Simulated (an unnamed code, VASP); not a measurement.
## AgBr: VASP beside the unnamed code

The input INCAR:

```
ALGO = Normal
EDIFF = 1E-6
ENCUT = 500
GGA = PS
GGA_COMPAT = F
ISIF = 2
ISMEAR = -1
LASPH = T
LCHARG = F
LREAL = F
LWAVE = F
NBANDS = 16
NELM = 120
PREC = Accurate
SIGMA = 0.02
```

KPOINTS

```
k-points
0
Gamma
  7 7 7
```

POSCAR

```
AgBr
1.0
    0.0288605000      2.9004802500      2.9004802500
    2.9004802500      0.0288605000      2.9004802500
    2.9004802500      2.9004802500      0.0288605000
Ag Br
1 1
Direct
    0.5000000000      0.5000000000      0.5000000000
    0.0000000000      0.0000000000      0.0000000000
```

Input for the unnamed code:

```yaml
crystal:
  lattice:
    - [0.0288605, 2.90048025, 2.90048025]
    - [2.90048025, 0.0288605, 2.90048025]
    - [2.90048025, 2.90048025, 0.0288605]
  atoms:
    - { symbol: Ag, position: [0.5, 0.5, 0.5] }
    - { symbol: Br, position: [0.0, 0.0, 0.0] }
kpoints:
  mp_grid: { grid: [7, 7, 7] }
  band_path:
    path:
      - [0.0, 0.0, 0.0]
      - [0.5, 0.5, 0.5]
      - [0.247543133, 0.5, 0.752456867]
      - [-0.247543133, 0.247543133, 0.5]
      - [0.0, 0.0, 0.5]
      - [0.0, 0.0, 0.0]
      - [-0.3737715665, 0.0, 0.3737715665]
      - [0.0, 0.3737715665, 0.6262284335]
      - [0.0, 0.5, 0.5]
    npoints: 5
scf:
  occupations: { method: fermi_dirac, width: 0.02 }
hamiltonian:
  xc: pbesol
  pseudopotentials: { kind: all_electron, lapw: { basis_error: 0.0005 } }
output:
  forces: true
  stress: true
  eigenvalues: true
```

Change from the starting cell: equal xy, yz and zx shear strains of +1 %.

Alike in both runs: task single point; functional PBEsol; k mesh 7 × 7 × 7; occupations fermi-dirac, width 0.02 eV; no spin polarisation.

|  | VASP | unnamed code |
| --- | --- | --- |
| version | VASP 6.6.1 | unnamed code |
| potentials or method | VASP PAW PBE potentials, release 64 (Ag, Br), cutoff 500 eV | all-electron LAPW, scalar-relativistic |

```tsv
	VASP	unnamed code	unnamed code less VASP
pressure (GPa)	-2.4	-2.3	+0.02
traceless stress, the component that is largest in VASP (GPa)	-0.08	-0.08	0.000
```

VASP's potentials were made for PBE, not for PBEsol. The unnamed code ran all-electron here, and VASP with PAW potentials.

Run times:

- unnamed code: 14 s of wall time on 1 thread of an Arm Neoverse V2, started by `dft run input.yaml --threads 1 --pin off --max-ram 3072MiB --backend cpu --events-out ev --progress --plain --runs-dir out`.

Each run was timed once on a host shared with other jobs, which can slow it. A time includes anything else that the run computed. The unnamed code was a development build.
